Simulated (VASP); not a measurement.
# B2N (P-3m1) in VASP: further runs

B2N is run at these levels: PBE; tasks: single point, relaxation of cell and atoms.

All numbers are computed with VASP 6.6.1; they aren't measurements. Logs are shortened: lines on timing, memory, paths and dates and some standing lists are left out, and cuts for length are marked.

## 1. The cell of the first run

It takes space group P-3m1 (No. 164, trigonal). Conventional cell: a = 2.585 Å, b = 2.585 Å, c = 6.867 Å, α = 90.00°, β = 90.00°, γ = 120.00°. Within 2.1 Å of B (site symmetry 3m) lie 3 N at 1.61 Å and 1 B at 1.74 Å. B (site symmetry 3m) has 1 N at 1.46 Å and 3 B at 1.80 Å within 2.0 Å. Within 2.0 Å of N (site symmetry 3m) lie 4 B at 1.46 to 1.61 Å.

## 2. Single point, PBE, collinear spin, ferromagnetic start

Contents of INCAR:

```
ALGO = Normal
EDIFF = 1E-6
ENCUT = 600
GGA = PE
GGA_COMPAT = F
ISIF = 2
ISMEAR = 0
ISPIN = 2
LASPH = T
LCHARG = T
LELF = T
LORBIT = 11
LREAL = F
LVHAR = T
LWAVE = F
MAGMOM = 0 0 0 0 1 1
NBANDS = 24
NELM = 200
PREC = Accurate
SIGMA = 0.1
```

Contents of KPOINTS:

```
k-points
0
Gamma
  6 6 4
```

Contents of POSCAR:

```
B2N
1.0
    2.5847492551      0.0000000000      0.0000000000
   -1.2923746276      2.2384585173      0.0000000000
    0.0000000000      0.0000000000      6.8671169047
B N
4 2
Direct
    0.0000000000      0.0000000000      0.8730334004
    0.0000000000      0.0000000000      0.1269665996
    0.3333333333      0.6666666667      0.5728063430
    0.6666666667      0.3333333333      0.4271936570
    0.3333333333      0.6666666667      0.7860695684
    0.6666666667      0.3333333333      0.2139304316
```

Potentials or basis: VASP PAW PBE potentials, release 64 (B, N).

Run with:

```console
cat potpaw_PBE.64/B/POTCAR potpaw_PBE.64/N/POTCAR > POTCAR
mpirun -np 1 vasp_std > vasp.out
```

OUTCAR:

```text
EDIFF = 1E-6
   ENCUT = 600
   GGA = PE
   ISIF = 2
   ISMEAR = 0
   ISPIN = 2
   LASPH = T
   LORBIT = 11
   LREAL = F
   NELM = 200
   PREC = Accurate

 ion  position               nearest neighbor table
   1  0.000  0.000  0.873-   5 1.61   5 1.61   5 1.61   2 1.74
   2  0.000  0.000  0.127-   6 1.61   6 1.61   6 1.61   1 1.74
   3  0.333  0.667  0.573-   5 1.46   4 1.80   4 1.80   4 1.80
   4  0.667  0.333  0.427-   6 1.46   3 1.80   3 1.80   3 1.80
   5  0.333  0.667  0.786-   3 1.46   1 1.61   1 1.61   1 1.61
   6  0.667  0.333  0.214-   4 1.46   2 1.61   2 1.61   2 1.61

  LATTYP: Found a hexagonal cell.
 ALAT       =     2.5847492551
 C/A-ratio  =     2.6567826226

  Lattice vectors:

 A1 = (   2.5847492551,   0.0000000000,   0.0000000000)
 A2 = (  -1.2923746276,   2.2384585173,   0.0000000000)
 A3 = (   0.0000000000,   0.0000000000,   6.8671169047)

Analysis of symmetry for initial positions (statically):
=====================================================================
 Subroutine PRICEL returns:
 Original cell was already a primitive cell.

 Routine SETGRP: Setting up the symmetry group for a
 hexagonal supercell.

 Subroutine GETGRP returns: Found 12 space group operations
 (whereof 12 operations were pure point group operations)
 out of a pool of 24 trial point group operations.

The static configuration has the point symmetry D_3d.

Analysis of symmetry for dynamics (positions and initial velocities):
=====================================================================
 Subroutine PRICEL returns:
 Original cell was already a primitive cell.

 Routine SETGRP: Setting up the symmetry group for a
 hexagonal supercell.

 Subroutine GETGRP returns: Found 12 space group operations
 (whereof 12 operations were pure point group operations)
 out of a pool of 24 trial point group operations.

The dynamic configuration has the point symmetry D_3d.

Analysis of structural, dynamic, and magnetic symmetry:
=====================================================================
 Subroutine PRICEL returns:
 Original cell was already a primitive cell.

 Routine SETGRP: Setting up the symmetry group for a
 hexagonal supercell.

 Subroutine GETGRP returns: Found 12 space group operations
 (whereof 12 operations were pure point group operations)
 out of a pool of 24 trial point group operations.

The overall configuration has the point symmetry D_3d.
[... 137 lines left out ...]
 spin polarized calculation
 Gauss-broadening in eV      SIGMA  =   0.10
  energy-cutoff  :      600.00
  volume of cell :       39.73
 maximum number of plane-waves:      1359
 NGX is ok and might be reduce to    24

 number of electron      22.0000001 magnetization       0.3414614

 Free energy of the ion-electron system (eV)
  ---------------------------------------------------
  ext. energy  EPLUGINS =         0.00000000
  ---------------------------------------------------
  free energy    TOTEN  =       -46.04105754 eV

  energy without entropy =      -46.02982287  energy(sigma->0) =      -46.03544020

 E-fermi :   6.5244     XC(G=0): -12.2402

 val. band max:        6.4911369448   @ k =   0.3333   0.1667   0.5000
 cond. band min:       6.5728514086   @ k =  -0.1667   0.5000   0.2500
 fundamental gap:      0.0817144638
 Fermi energy:         6.5243671534

 spin component 1

 k-point     1 :       0.0000    0.0000    0.0000
  band No.  band energies     occupation
      1     -12.7877      1.00000
      2     -12.0961      1.00000
      3      -6.4413      1.00000
      4      -1.6576      1.00000
      5      -1.1769      1.00000
      6       5.0354      1.00000
[... 613 lines left out ...]
     22      21.9073      0.00000
     23      23.8793      0.00000
 Fermi energy:         6.5243671534

 spin component 2

 k-point     1 :       0.0000    0.0000    0.0000
  band No.  band energies     occupation
      1     -12.7481      1.00000
      2     -12.0694      1.00000
      3      -6.2389      1.00000
      4      -1.5336      1.00000
      5      -1.1213      1.00000
      6       5.0684      1.00000
[... 613 lines left out ...]
     22      21.9462      0.00000
     23      23.9740      0.00000
 [bands above 23 left out]

------------------------ aborting loop because EDIFF is reached ----------------------------------------

  FORCE on cell =-STRESS in cart. coord.  units (eV):
  Direction    XX          YY          ZZ          XY          YZ          ZX
  --------------------------------------------------------------------------------------
  -------------------------------------------------------------------------------------
  Total        0.0139937      0.0139937     -0.2991358     -0.0000000      0.0000000     -0.0000000
  in kB        0.5642885      0.5642885    -12.0624908     -0.0000000      0.0000000     -0.0000000
  external PRESSURE =      -3.6446379 kB  Pullay stress =       0.0000000 kB

 VOLUME and BASIS-vectors are now :
 -----------------------------------------------------------------------------
  energy-cutoff  :      600.00
  volume of cell :       39.73
      direct lattice vectors                 reciprocal lattice vectors
     2.584749255  0.000000000  0.000000000     0.386884723  0.223367999  0.000000000
    -1.292374628  2.238458517  0.000000000     0.000000000  0.446735998  0.000000000
     0.000000000  0.000000000  6.867116905     0.000000000  0.000000000  0.145621520

 POSITION                                       TOTAL-FORCE (eV/Angst)
 -----------------------------------------------------------------------------------
      0.00000      0.00000      5.99522         0.000000      0.000000     -0.247218
      0.00000      0.00000      0.87189         0.000000      0.000000      0.247218
     -0.00000      1.49231      3.93353        -0.000000      0.000000     -0.294819
      1.29237      0.74615      2.93359         0.000000     -0.000000      0.294819
     -0.00000      1.49231      5.39803        -0.000000     -0.000000      0.318640
      1.29237      0.74615      1.46909         0.000000      0.000000     -0.318640
 -----------------------------------------------------------------------------------
    total drift:                                0.000000     -0.000000     -0.000000

  FREE ENERGIE OF THE ION-ELECTRON SYSTEM (eV)
  ---------------------------------------------------
  free  energy   TOTEN  =       -46.0410575386 eV

  energy  without entropy=      -46.0298228703  energy(sigma->0) =      -46.03544020

 total charge

# of ion       s       p       d       tot
------------------------------------------
    1        0.683   1.276   0.000   1.958
    2        0.683   1.276   0.000   1.958
    3        0.735   1.248   0.000   1.983
    4        0.735   1.248   0.000   1.983
    5        1.215   2.708   0.000   3.923
    6        1.215   2.708   0.000   3.923
--------------------------------------------------
tot          5.264  10.463   0.000  15.728

 magnetization (x)

# of ion       s       p       d       tot
------------------------------------------
    1        0.001   0.018   0.000   0.019
    2        0.001   0.018   0.000   0.019
    3        0.009   0.079   0.000   0.089
    4        0.009   0.079   0.000   0.089
    5       -0.000   0.009   0.000   0.009
    6       -0.000   0.009   0.000   0.009
--------------------------------------------------
tot          0.021   0.213   0.000   0.234
```

stdout:

```text
POSCAR found type information on POSCAR B N
 POSCAR found :  2 types and       6 ions
 scaLAPACK will be used
 LDA part: xc-table for (Slater+PW92), standard interpolation
 POSCAR, INCAR and KPOINTS ok, starting setup
 FFT: planning ... GRIDC
 FFT: planning ... GRID_SOFT
 FFT: planning ... GRID
 WAVECAR not read
 entering main loop
```

Wall time 70 s (1 thread of Intel Xeon 8481C, shared host); peak memory 0.21 GiB.

What came out:

- Free energy: -46.0411 eV
- Pressure: -0.4 GPa
- Largest force: 0.319 eV/Å
- Net moment: 0.34 μB per cell
- Site moments: B +0.02, +0.09 (each value once); N +0.01 μB
- Valence electrons inside the program's atomic spheres: B 1.96, 1.98 (each value once); N 3.92

Forces on the atoms (eV/Å):
```
B    0.000  0.000 -0.247
B    0.000  0.000  0.247
B    0.000  0.000 -0.295
B    0.000  0.000  0.295
N    0.000  0.000  0.319
N    0.000  0.000 -0.319
```

Caveat: the k points lie up to 0.47 Å⁻¹ apart; a moment this small can come from the mesh or the smearing.

## 3. Single point, PBE

This run uses another cell than the first one, of 6.60 Å³/atom.

Contents of INCAR:

```
PREC = Accurate
ENCUT = 600
EDIFF = 1E-6
ISMEAR = 0
SIGMA = 0.1
LREAL = F
LASPH = T
NELM = 120
ALGO = Normal
ISIF = 2
LWAVE = F
LCHARG = F
GGA = PE
NBANDS = 20
GGA_COMPAT = F
```

Contents of KPOINTS:

```
Automatic mesh
0
Gamma
  12 12 6
```

Contents of POSCAR:

```
B2N
1.0
    2.5822729223      0.0000000000      0.0000000000
   -1.2911364612      2.2363139502      0.0000000000
    0.0000000000      0.0000000000      6.8525844785
B N
4 2
Direct
    0.0000000000      0.0000000000      0.8726653327
    0.0000000000      0.0000000000      0.1273346673
    0.3333333333      0.6666666667      0.5724352961
    0.6666666667      0.3333333333      0.4275647039
    0.3333333333      0.6666666667      0.7869740319
    0.6666666667      0.3333333333      0.2130259681
```

Potentials or basis: VASP PAW PBE potentials, release 64 (B, N).

Run with:

```console
cat potpaw_PBE.64/B/POTCAR potpaw_PBE.64/N/POTCAR > POTCAR
mpirun -np 1 vasp_std > vasp.out
```

OUTCAR:

```text
PREC = Accurate
   ENCUT = 600
   EDIFF = 1E-6
   ISMEAR = 0
   LREAL = F
   LASPH = T
   NELM = 120
   ISIF = 2
   GGA = PE

 ion  position               nearest neighbor table
   1  0.000  0.000  0.873-   5 1.60   5 1.60   5 1.60   2 1.75
   2  0.000  0.000  0.127-   6 1.60   6 1.60   6 1.60   1 1.75
   3  0.333  0.667  0.572-   5 1.47   4 1.79   4 1.79   4 1.79
   4  0.667  0.333  0.428-   6 1.47   3 1.79   3 1.79   3 1.79
   5  0.333  0.667  0.787-   3 1.47   1 1.60   1 1.60   1 1.60
   6  0.667  0.333  0.213-   4 1.47   2 1.60   2 1.60   2 1.60

  LATTYP: Found a hexagonal cell.
 ALAT       =     2.5822729223
 C/A-ratio  =     2.6537026429

  Lattice vectors:

 A1 = (   2.5822729223,   0.0000000000,   0.0000000000)
 A2 = (  -1.2911364612,   2.2363139502,   0.0000000000)
 A3 = (   0.0000000000,   0.0000000000,   6.8525844785)

Analysis of symmetry for initial positions (statically):
=====================================================================
 Subroutine PRICEL returns:
 Original cell was already a primitive cell.

 Routine SETGRP: Setting up the symmetry group for a
[... 181 lines left out ...]
 fundamental gap:      0.0079421828
 Fermi energy:         6.6697020735

 k-point     1 :       0.0000    0.0000    0.0000
  band No.  band energies     occupation
      1     -12.7586      2.00000
      2     -12.0621      2.00000
      3      -6.3580      2.00000
      4      -1.5527      2.00000
      5      -1.0959      2.00000
      6       5.0696      2.00000
[... 541 lines left out ...]
     19      17.5031      0.00000
     20      18.2303      0.00000

 [... further k-points ...]

------------------------ aborting loop because EDIFF is reached ----------------------------------------

  FORCE on cell =-STRESS in cart. coord.  units (eV):
  Direction    XX          YY          ZZ          XY          YZ          ZX
  --------------------------------------------------------------------------------------
  -------------------------------------------------------------------------------------
  Total       -0.0366444     -0.0366444      0.0134847      0.0000000      0.0000000      0.0000000
  in kB       -1.4836394     -1.4836394      0.5459612      0.0000000      0.0000000      0.0000000
  external PRESSURE =      -0.8071059 kB  Pullay stress =       0.0000000 kB

 VOLUME and BASIS-vectors are now :
 -----------------------------------------------------------------------------
  energy-cutoff  :      600.00
  volume of cell :       39.57
      direct lattice vectors                 reciprocal lattice vectors
     2.582272922  0.000000000  0.000000000     0.387255736  0.223582203  0.000000000
    -1.291136461  2.236313950  0.000000000     0.000000000  0.447164406  0.000000000
     0.000000000  0.000000000  6.852584478     0.000000000  0.000000000  0.145930343

 POSITION                                       TOTAL-FORCE (eV/Angst)
 -----------------------------------------------------------------------------------
      0.00000      0.00000      5.98001         0.000000      0.000000      0.006448
      0.00000      0.00000      0.87257         0.000000      0.000000     -0.006448
     -0.00000      1.49088      3.92266         0.000000     -0.000000     -0.021469
      1.29114      0.74544      2.92992        -0.000000      0.000000      0.021469
     -0.00000      1.49088      5.39281        -0.000000     -0.000000      0.018714
      1.29114      0.74544      1.45978         0.000000      0.000000     -0.018714
 -----------------------------------------------------------------------------------
    total drift:                                0.000000     -0.000000     -0.000000

  FREE ENERGIE OF THE ION-ELECTRON SYSTEM (eV)
  ---------------------------------------------------
  free  energy   TOTEN  =       -46.1920748048 eV

  energy  without entropy=      -46.1898166401  energy(sigma->0) =      -46.19094572
```

OSZICAR:

```text
N       E                     dE             d eps       ncg     rms          rms(c)
DAV:   1     0.625952604317E+02    0.62595E+02   -0.12214E+04  4000   0.117E+03
DAV:   2    -0.438782248491E+02   -0.10647E+03   -0.10217E+03  4896   0.253E+02
DAV:   3    -0.482669715096E+02   -0.43887E+01   -0.43494E+01  5552   0.492E+01
DAV:   4    -0.482906510151E+02   -0.23680E-01   -0.23658E-01  5412   0.346E+00
DAV:   5    -0.482907637392E+02   -0.11272E-03   -0.11271E-03  5168   0.238E-01    0.993E+00
DAV:   6    -0.464552025152E+02    0.18356E+01   -0.36981E+00  5464   0.141E+01    0.495E+00
DAV:   7    -0.462405398505E+02    0.21466E+00   -0.53718E-01  4716   0.497E+00    0.281E+00
DAV:   8    -0.461928213233E+02    0.47719E-01   -0.13343E-01  4828   0.225E+00    0.353E-01
DAV:   9    -0.461919380078E+02    0.88332E-03   -0.67751E-03  4800   0.742E-01    0.168E-01
DAV:  10    -0.461920784779E+02   -0.14047E-03   -0.15366E-03  5228   0.251E-01    0.575E-02
DAV:  11    -0.461920697909E+02    0.86870E-05   -0.27274E-04  5060   0.128E-01    0.147E-02
DAV:  12    -0.461920734703E+02   -0.36794E-05   -0.25765E-05  5028   0.395E-02    0.104E-02
DAV:  13    -0.461920747042E+02   -0.12338E-05   -0.41623E-06  4860   0.139E-02    0.274E-03
DAV:  14    -0.461920748048E+02   -0.10065E-06   -0.37993E-07  2696   0.504E-03
   1 F= -.46192075E+02 E0= -.46190946E+02  d E =-.225816E-02
```

Wall time 77 s (1 thread of Intel Xeon 8481C, shared host); peak memory 0.22 GiB.

What came out:

| Quantity | Value |
| --- | --- |
| Free energy | -46.1921 eV |
| Pressure | -0.1 GPa |
| Largest force | 0.021 eV/Å |
| Band gap on the k mesh | zero (bands 11 and 12 overlap by 7.09 eV) |

Forces in eV/Å, atoms in the order of the input:
```
B    0.000  0.000  0.006
B    0.000  0.000 -0.006
B    0.000  0.000 -0.021
B    0.000  0.000  0.021
N    0.000  0.000  0.019
N    0.000  0.000 -0.019
```

Stress tensor (GPa, compression positive):
```
-0.15  0.00  0.00
 0.00 -0.15  0.00
 0.00  0.00  0.05
```

## 4. Relaxation of cell and atoms, PBE

This run uses another cell than the first one, of 7.38 Å³/atom.

Contents of INCAR:

```
ALGO = Normal ; EDIFF = 1E-7
EDIFFG = -0.08 ; ENCUT = 600
GGA = PE ; GGA_COMPAT = F
IBRION = 2 ; ISIF = 3
ISMEAR = 0 ; LASPH = T
LCHARG = F ; LREAL = F
LWAVE = F ; NELM = 120
NELMIN = 4 ; NSW = 36
PREC = Accurate ; SIGMA = 0.2
```

Contents of KPOINTS:

```
k-points
0
Gamma
  7 7 3
```

Contents of POSCAR:

```
B2N
1.0
    2.7277932200      0.0000000000      0.0000000000
   -1.3638966100      2.3623382200      0.0000000000
    0.0000000000      0.0000000000      6.8715401700
B N
4 2
Direct
    0.0000000000      0.0000000000      0.8750000000
    0.0000000000      0.0000000000      0.1250000000
    0.3333333300      0.6666666700      0.5417000000
    0.6666666700      0.3333333300      0.4583000000
    0.3333333300      0.6666666700      0.7917000000
    0.6666666700      0.3333333300      0.2083000000
```

Run with:

```console
cat potpaw_PBE.64/B/POTCAR potpaw_PBE.64/N/POTCAR > POTCAR
mpirun -np 1 vasp_std > vasp.out
```

Run time: 2.4 min. Hardware: 1 thread of Intel Xeon 8481C, shared host; peak memory 0.18 GiB.

Results (log left out):

| Property | Result |
| --- | --- |
| Free energy | -46.1301 eV |
| Relaxed volume | 6.60 Å³/atom |
| Relaxed cell | a = 2.581 Å, b = 2.581 Å, c = 6.866 Å, α = 90.00°, β = 90.00°, γ = 120.00° |
| Space group after relaxing (to 0.1 Å) | P-3m1 (No. 164) |
| Energy gained by relaxing | 294.5 meV/atom |
| Ionic steps | 12 |
| Pressure after relaxing | 0.1 GPa |
| Largest force after relaxing | 0.069 eV/Å |
| Band gap on the k mesh | zero (bands 11 and 12 overlap by 6.57 eV) |

Forces on the atoms (eV/Å):
```
B    0.000  0.000 -0.022
B    0.000  0.000  0.022
B    0.000  0.000 -0.069
B    0.000  0.000  0.069
N    0.000  0.000  0.009
N    0.000  0.000 -0.009
```

Stress tensor (GPa, compression positive):
```
0.05 0.00 0.00
0.00 0.05 0.00
0.00 0.00 0.19
```

The path:
```tsv
step	energy change (eV)	largest force (eV/Å)	pressure (GPa)	volume (Å³)
1	0.0000	4.8107	-22.03	44.28
2	-0.8609	4.1743	17.58	38.09
3	-1.4480	1.2560	-3.87	40.20
4	-1.4490	1.3458	-3.26	40.12
5	-1.6894	0.8446	6.94	38.89
6	-1.6990	0.6620	9.28	38.64
7	-1.6415	1.9389	-4.04	39.89
8	-1.7586	0.3733	3.30	39.17
9	-1.7633	0.2049	-1.83	39.86
10	-1.7666	0.0875	0.15	39.59
11	-1.7669	0.0869	0.08	39.63
12	-1.7669	0.0691	0.10	39.62
```

Final structure:
```
B N
1.0
     2.58120    0.00000    0.00000
    -1.29060    2.23538    0.00000
     0.00000    0.00000    6.86602
B N
4 2
Direct
  0.00000 0.00000 0.87329
  0.00000 0.00000 0.12671
  0.33333 0.66667 0.57307
  0.66667 0.33333 0.42693
  0.33333 0.66667 0.78623
  0.66667 0.33333 0.21377
```

Levels at points of the mesh, in eV from the Fermi level:
| k point | band 7 | band 8 | band 9 | band 10 | band 11 | band 12 | band 13 | band 14 | band 15 |
| --- | --- | --- | --- | --- | --- | --- | --- | --- | --- |
| (0.00, 0.00, 0.00) | -1.84 | -1.80 | -1.80 | -0.25 | 5.04 | 5.04 | 5.92 | 7.84 | 7.84 |

Caveat: the k points lie up to 0.40 Å⁻¹ apart in the final cell, too coarse for converged energies and pressures of a metal; the relaxation stopped at a loose force limit of 0.08 eV/Å, so its end isn't a converged minimum.

## 5. Summary

```tsv
task	spin	cell	k mesh	smearing	gap on the mesh (eV)	pressure (GPa)	largest force (eV/Å)
single point	collinear, ferromagnetic start	a = 2.585, b = 2.585, c = 6.867 Å, angles 90.0, 90.0, 120.0°, 6 atoms, atomic positions A	6 × 6 × 4	gaussian 0.1 eV	none	-0.4	0.32
single point	off	a = 2.582, b = 2.582, c = 6.853 Å, angles 90.0, 90.0, 120.0°, 6 atoms, atomic positions B	12 × 12 × 6	gaussian 0.1 eV	none	-0.1	0.02
relaxation of cell and atoms	off	relaxed from a = 2.728, b = 2.728, c = 6.872 Å, angles 90.0, 90.0, 120.0°, 6 atoms, atomic positions C	7 × 7 × 3	gaussian 0.2 eV	none	0.1	0.07
```

Alike in all rows: level PBE; potentials or basis VASP PAW PBE potentials, release 64 (B, N); cutoff (eV) 600.

Caveats: some runs use coarse meshes; a moment this small can come from the mesh or the smearing (at least some runs); the relaxation stopped at a loose force limit of 0.08 eV/Å, so its end isn't a converged minimum (at least some runs).

Total energies depend on the potentials used, so only differences within one code and one set of settings carry meaning.

The gap in the log of VASP goes by the Fermi energy; the results here count the filled bands.